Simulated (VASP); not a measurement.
Wanted: the native input for a VASP 6.6.1 run.

| Item | Value |
| --- | --- |
| Task | relaxation of cell and atoms |
| Functional | PBE |
| Potentials or basis | VASP PAW PBE potentials, release 64 (Cr_pv, Pd) |
| Cutoff | 600 eV |
| k mesh | 6 × 6 × 6 |
| Occupations | gaussian, width 0.1 eV |
| Spin | no spin polarisation |
| Dipole correction | no |
| Further INCAR settings | ALGO = Normal; EDIFF = 1e-07; IBRION = 2; EDIFFG = -0.04; NSW = 90; ISIF = 3 |

The structure of Cr2Pd lies in POSCAR:

```
Cr2Pd
1.0
    0.0000000000      2.6424109991      2.6424109991
    2.6424109991      0.0000000000      2.6424109991
    2.6424109991      2.6424109991      0.0000000000
Cr Pd
2 1
Direct
    0.2500000000      0.2500000000      0.2500000000
    0.7500000000      0.7500000000      0.7500000000
    0.0000000000      0.0000000000      0.0000000000
```

These files were run (other wordings do the same):

INCAR

```
SYSTEM = Cr2Pd
PREC = Accurate
ENCUT = 600
EDIFF = 1E-7
ISMEAR = 0
SIGMA = 0.1
LREAL = .FALSE.
LASPH = .TRUE.
NELM = 80
ALGO = Normal
ISIF = 3
LWAVE = .FALSE.
LCHARG = .FALSE.
GGA = PE
IBRION = 2
NSW = 90
EDIFFG = -0.04
```

KPOINTS

```
Automatic mesh
0
G
  6 6 6
  0 0 0
```

Potentials or basis: VASP PAW PBE potentials, release 64 (Cr_pv, Pd).

Launch:

```console
$ cat potpaw_PBE.64/Cr_pv/POTCAR potpaw_PBE.64/Pd/POTCAR > POTCAR
$ mpirun -np 1 vasp_std > vasp.out
```

It gave:

```json
{"Relaxed volume": "15.70 Å³/atom", "Relaxed cell": "a = 4.053 Å, b = 4.053 Å, c = 4.053 Å, α = 60.00°, β = 60.00°, γ = 60.00°", "Space group after relaxing (to 0.1 Å)": "Fm-3m (No. 225)", "Energy gained by relaxing": "575.4 meV/atom", "Ionic steps": "5", "Pressure after relaxing": "0.0 GPa", "Band gap on the k mesh": "zero (bands 17 and 18 overlap by 0.41 eV)"}
```

Caveat: the volume moved by over 15 % at a fixed basis, so the end points are rough; the run has no spin polarisation.

Wall time 57 s on 1 thread of Intel(R) Xeon(R) 6975P-C (Granite Rapids), with other jobs on the host, peak memory 0.18 GiB.
